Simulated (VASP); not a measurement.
Wanted: the native input for a VASP 6.6.1 run.

- Task: single point
- Functional: PBE
- Potentials or basis: VASP PAW PBE potentials, release 64 (Al, Ni)
- Cutoff: 520 eV
- k mesh: 16 × 16 × 16
- Occupations: gaussian, width 0.15 eV
- Spin: no spin polarisation
- Dipole correction: no
- Further INCAR settings: ALGO = Fast; EDIFF = 1e-07; NBANDS = 14

The structure of AlNi lies in POSCAR:

```
AlNi
1.0
    1.8929072105     -1.8928758863      0.0000000000
    2.1175930285      2.1175654224      0.0000000000
    0.0000000000      0.0000000000      2.9004437058
Al Ni
1 1
Direct
    0.0000000000      0.0000000000      0.0000000000
    0.5000000000      0.5000000000      0.5000000000
```

This cell differs from its parent crystal: normal strain along x -0.0733, normal strain along y +0.0367.

The input as run:

INCAR

```
  PREC = Accurate
  ENCUT = 520
  EDIFF = 1E-7
  ISMEAR = 0
  SIGMA = 0.15
  LREAL = False
  LASPH = True
  NELM = 100
  ALGO = Fast
  ISIF = 2
  LWAVE = False
  LCHARG = True
  GGA = PE
  LELF = True
  LVHAR = True
  NBANDS = 14
```

KPOINTS

```
Automatic mesh
0
Gamma
  16 16 16
```

Potentials or basis: VASP PAW PBE potentials, release 64 (Al, Ni).

Run with:

```console
$ cat potpaw_PBE.64/Al/POTCAR potpaw_PBE.64/Ni/POTCAR > POTCAR
$ mpirun -np 1 vasp_std > vasp.out
```

Results of the run:

- Pressure: 7.7 GPa
- Band gap on the k mesh: zero (an odd number of electrons rules out a gap without spin polarisation)

Caveat: the cell differs from its parent crystal (normal strain along x -0.0733, normal strain along y +0.0367); the cell stands under pressure.

Wall time 9.9 min on 1 thread of Oxide Virtual Turin-like Processor (shared host), peak memory 0.44 GiB.
